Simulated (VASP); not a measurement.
# MnO (Fm-3m) in VASP: further runs, part 3 of 3

VASP 6.6.1. Earlier steps stand in the parts before.

## 6. Single point, PBE (9.89 Å³/atom)

This run uses another cell than the first one, of 9.89 Å³/atom.

Contents of INCAR:

```
PREC = Accurate ; ENCUT = 600
EDIFF = 1E-6 ; ISMEAR = 0
SIGMA = 0.05 ; LREAL = F
LASPH = T ; NELM = 120
ALGO = Normal ; ISIF = 2
LWAVE = F ; LCHARG = F
GGA = PE ; NBANDS = 16
GGA_COMPAT = F
```

Contents of KPOINTS:

```
regular mesh
0
Gamma
  14 14 14
```

Contents of POSCAR:

```
MnO
1.0
    0.0000000000      2.1462829020      2.1462829020
    2.1462829020      0.0000000000      2.1462829020
    2.1462829020      2.1462829020      0.0000000000
Mn O
1 1
Direct
    0.0000000000      0.0000000000      0.0000000000
    0.5000000000      0.5000000000      0.5000000000
```

Potentials or basis: VASP PAW PBE potentials, release 64 (Mn_pv, O).

Launch:

```sh
cat potpaw_PBE.64/Mn_pv/POTCAR potpaw_PBE.64/O/POTCAR > POTCAR
mpirun -np 1 vasp_std > vasp.out
```

OUTCAR:

```text
PREC = Accurate
   ENCUT = 600
   EDIFF = 1E-6
   ISMEAR = 0
   LREAL = F
   LASPH = T
   NELM = 120
   ISIF = 2
   GGA = PE

 ion  position               nearest neighbor table
   1  0.000  0.000  0.000-   2 2.15   2 2.15   2 2.15   2 2.15   2 2.15   2 2.15
   2  0.500  0.500  0.500-   1 2.15   1 2.15   1 2.15   1 2.15   1 2.15   1 2.15

  LATTYP: Found a face centered cubic cell.
 ALAT       =     4.2925658040

  Lattice vectors:

 A1 = (   0.0000000000,   2.1462829020,   2.1462829020)
 A2 = (   2.1462829020,   0.0000000000,   2.1462829020)
 A3 = (   2.1462829020,   2.1462829020,   0.0000000000)

Analysis of symmetry for initial positions (statically):
=====================================================================
 Subroutine PRICEL returns:
 Original cell was already a primitive cell.

 Routine SETGRP: Setting up the symmetry group for a
 face centered cubic supercell.

 Subroutine GETGRP returns: Found 48 space group operations
 (whereof 48 operations were pure point group operations)
 out of a pool of 48 trial point group operations.

The static configuration has the point symmetry O_h .

Analysis of symmetry for dynamics (positions and initial velocities):
[... 154 lines left out ...]
  ---------------------------------------------------
  free energy    TOTEN  =       -14.64413626 eV

  energy without entropy =      -14.63501438  energy(sigma->0) =      -14.63957532

 E-fermi :   8.3716     XC(G=0): -12.6138

 val. band max:        8.3698476711   @ k =  -0.4286   0.1429   0.0714
 cond. band min:       8.3771024252   @ k =   0.5000   0.0714   0.0000
 fundamental gap:      0.0072547541
 Fermi energy:         8.3716174797

 k-point     1 :       0.0000    0.0000    0.0000
  band No.  band energies     occupation
      1     -39.7943      2.00000
      2     -39.7942      2.00000
      3     -39.7942      2.00000
      4     -12.6543      2.00000
      5       4.2020      2.00000
      6       4.2020      2.00000
[... 433 lines left out ...]
      3     -39.8068      2.00000
      4     -12.0603      2.00000
      5       1.4468      2.00000
      6       3.0160      2.00000
[... 8 lines left out ...]
     15      22.8657      0.00000
     16      24.0759      0.00000

 [... further k-points ...]
[... 5 lines left out ...]
  --------------------------------------------------------------------------------------
  -------------------------------------------------------------------------------------
  Total       -3.0098090     -3.0098090     -3.0098090      0.0000000      0.0000000      0.0000000
  in kB     -243.8701353   -243.8701353   -243.8701353      0.0000000      0.0000000      0.0000000
  external PRESSURE =    -243.8701353 kB  Pullay stress =       0.0000000 kB

 VOLUME and BASIS-vectors are now :
 -----------------------------------------------------------------------------
  energy-cutoff  :      600.00
  volume of cell :       19.77
      direct lattice vectors                 reciprocal lattice vectors
     0.000000000  2.146282902  2.146282902    -0.232960902  0.232960902  0.232960902
     2.146282902  0.000000000  2.146282902     0.232960902 -0.232960902  0.232960902
     2.146282902  2.146282902  0.000000000     0.232960902  0.232960902 -0.232960902

 POSITION                                       TOTAL-FORCE (eV/Angst)
 -----------------------------------------------------------------------------------
      0.00000      0.00000      0.00000         0.000000      0.000000     -0.000000
      2.14628      2.14628      2.14628         0.000000      0.000000      0.000000
 -----------------------------------------------------------------------------------
    total drift:                                0.000000     -0.000000     -0.000000

  FREE ENERGIE OF THE ION-ELECTRON SYSTEM (eV)
  ---------------------------------------------------
  free  energy   TOTEN  =       -14.6441362632 eV

  energy  without entropy=      -14.6350143785  energy(sigma->0) =      -14.63957532
```

It took 11 s on 1 thread of Intel Xeon 6975P-C (Granite Rapids), shared host; peak memory 0.16 GiB.

What came out:

| Item | Value |
| --- | --- |
| Free energy | -14.6441 eV |
| Pressure | -24.4 GPa |
| Band gap on the k mesh | zero (an odd number of electrons rules out a gap without spin polarisation) |

Levels at points of the mesh, in eV from the Fermi level:
```csv
k point,band 7,band 8,band 9,band 10,band 11,band 12,band 13,band 14
"(0.00, 0.00, 0.00)",-4.17,-1.37,-1.37,-1.37,-0.72,-0.72,0.87,15.18
"(0.50, 0.00, 0.00)",-6.13,-0.18,-0.18,0.02,2.01,2.01,4.63,9.48
"(0.50, 0.50, 0.00)",-5.20,-2.78,-0.15,0.22,0.22,0.30,7.07,9.02
```

Caveat: the cell stands under tension; an odd number of electrons without spin polarisation forces a metal; a magnetic or distorted state may lie lower; the run has no spin polarisation; semilocal functionals often make such compounds metallic where correlation or magnetic order opens a gap, which also shifts bond lengths.

## 7. The runs side by side

| cell | gap on the mesh (eV) | pressure (GPa) |
| --- | --- | --- |
| a = 2.900 Å, angles 60.0°, 2 atoms | none | 0.9 |
| a = 2.901 Å, angles 60.0°, 2 atoms | none | 0.7 |
| a = 2.920 Å, angles 60.0°, 2 atoms | none | -4.0 |
| a = 2.939 Å, angles 60.0°, 2 atoms | none | -8.3 |
| a = 3.035 Å, angles 60.0°, 2 atoms | none | -24.4 |

Alike in all rows: task single point; level PBE; potentials or basis VASP PAW PBE potentials, release 64 (Mn_pv, O); no spin polarisation; k mesh 14 × 14 × 14; cutoff (eV) 600; smearing gaussian 0.05 eV.

Caveats: an odd number of electrons without spin polarisation forces a metal; a magnetic or distorted state may lie lower; the run has no spin polarisation; semilocal functionals often make such compounds metallic where correlation or magnetic order opens a gap, which also shifts bond lengths; the cell stands under tension (at least some runs).

Total energies depend on the potentials used, so only differences within one code and one set of settings carry meaning.
